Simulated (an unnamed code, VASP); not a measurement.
## Bi: VASP beside the unnamed code

File INCAR:

```
SYSTEM = Bi
ALGO = Fast ; EDIFF = 1E-6
EDIFFG = -0.04 ; ENCUT = 600
GGA = PS ; IBRION = 2
ISIF = 3 ; ISMEAR = 0
LASPH = .True. ; LCHARG = .False.
LREAL = .False. ; LWAVE = .False.
NELM = 100 ; NSW = 90
PREC = Accurate ; SIGMA = 0.1
```

KPOINTS

```
k-points
0
Gamma
  4 4 4
  0 0 0
```

File POSCAR:

```
Bi
1.0
    6.5290672059      0.0000000000      0.0000000000
    0.0000000000      6.5290672059      0.0000000000
    0.0000000000      0.0000000000      6.5290672059
Bi
8
Direct
    0.5000000000      0.5000000000      0.5000000000
    0.0000000000      0.0000000000      0.0000000000
    0.2500000000      0.0000000000      0.5000000000
    0.5000000000      0.2500000000      0.0000000000
    0.5000000000      0.7500000000      0.0000000000
    0.7500000000      0.0000000000      0.5000000000
    0.0000000000      0.5000000000      0.7500000000
    0.0000000000      0.5000000000      0.2500000000
```

Input for the unnamed code:

```yaml
crystal:
  lattice:
    - [6.5290672059, 0.0, 0.0]
    - [0.0, 6.5290672059, 0.0]
    - [0.0, 0.0, 6.5290672059]
  atoms:
    - { symbol: Bi, position: [0.5, 0.5, 0.5] }
    - { symbol: Bi, position: [0.0, 0.0, 0.0] }
    - { symbol: Bi, position: [0.25, 0.0, 0.5] }
    - { symbol: Bi, position: [0.5, 0.25, 0.0] }
    - { symbol: Bi, position: [0.5, 0.75, 0.0] }
    - { symbol: Bi, position: [0.75, 0.0, 0.5] }
    - { symbol: Bi, position: [0.0, 0.5, 0.75] }
    - { symbol: Bi, position: [0.0, 0.5, 0.25] }
basis:
  ecutwfc: 420
kpoints:
  mp_grid: { grid: [4, 4, 4] }
hamiltonian:
  xc: pbesol
scf:
  occupations: { method: gaussian, width: 0.1 }
  lower_state_search: "off"
output:
  forces: true
  stress: true
  eigenvalues: true
relax:
  adjacent_minimum: "off"
  f_tol: 0.04
  max_steps: 70
  cell: { stress_tol: 0.4 }
```

Alike in both runs: task relaxation of cell and atoms; functional PBEsol; k mesh 4 × 4 × 4; occupations gaussian, width 0.1 eV; no spin polarisation.

```csv
,VASP,unnamed code
version,VASP 6.6.1,unnamed code
potentials or method,"VASP PAW PBE potentials, release 64 (Bi_d)","scalar-relativistic, plane waves, PAW"
plane-wave cutoff (eV),600,420
valence electrons in the cell,120,120
```

|  | VASP | unnamed code | unnamed code less VASP |
| --- | --- | --- | --- |
| gap on the k mesh at the Fermi level, each at its own relaxed structure (eV) | none | none | - |
| relaxed volume (Å³/atom) | 30.85 | 31.05 | +0.202 |
| relaxed length of the cell vector where the two differ most in proportion (Å) | 6.273 | 6.286 | +0.0136 |

VASP's potentials were made for PBE, not for PBEsol. A gap of «none» marks a metal or a gap that the smearing closes.

Spin-orbit coupling is off throughout.
